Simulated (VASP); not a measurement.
Write the native input for VASP 6.6.1 that does the following.

```yaml
Task: single point
Functional: PBE
Potentials_or_basis: VASP PAW PBE potentials, release 64 (Si)
Cutoff: 500 eV
k_mesh: 4 × 4 × 4
Occupations: gaussian, width 0.1 eV
Spin: no spin polarisation
Dipole_correction: no
Further_INCAR_settings: ALGO = Normal; EDIFF = 1e-06; NBANDS = 21
```

The structure of Si lies in POSCAR:

```
Si
1.0
    4.7356712900      0.0000000000      0.0000000000
    0.0000000000      4.7356712900      0.0000000000
    0.0000000000      0.0000000000      4.7216851900
Si
6
Direct
    0.1548886100      0.3451113900      0.2500000000
    0.8451113900      0.6548886100      0.2500000000
    0.3451113900      0.8451113900      0.7500000000
    0.6548886100      0.1548886100      0.7500000000
    0.5000000000      0.5000000000      0.0000000000
    0.0000000000      0.0000000000      0.5000000000
```

The cell was generated, and may not be a known phase.

The input as run:

INCAR

```
  ALGO = Normal
  EDIFF = 1E-6
  ENCUT = 500
  GGA = PE
  GGA_COMPAT = F
  ISIF = 2
  ISMEAR = 0
  LASPH = T
  LCHARG = F
  LREAL = F
  LWAVE = F
  NBANDS = 21
  NELM = 120
  PREC = Accurate
  SIGMA = 0.1
```

KPOINTS

```
k-points
0
Gamma
  4 4 4
```

Potentials or basis: VASP PAW PBE potentials, release 64 (Si).

Launch:

```bash
$ cat potpaw_PBE.64/Si/POTCAR > POTCAR
$ mpirun -np 1 vasp_std > vasp.out
```

Results of the run:

```
Pressure               : 31.1 GPa
Largest force          : 2.392 eV/Å
Band gap on the k mesh : zero (bands 12 and 13 overlap by 1.80 eV)
```

Caveat: the stress differs along the axes, from 18 to 38 GPa; forces of over 1 eV/Å act on the atoms, so gaps and moduli don't describe the material at rest.

Run time: 28 s on 1 thread of Intel Xeon 8481C (shared host), peak memory 0.2 GiB.
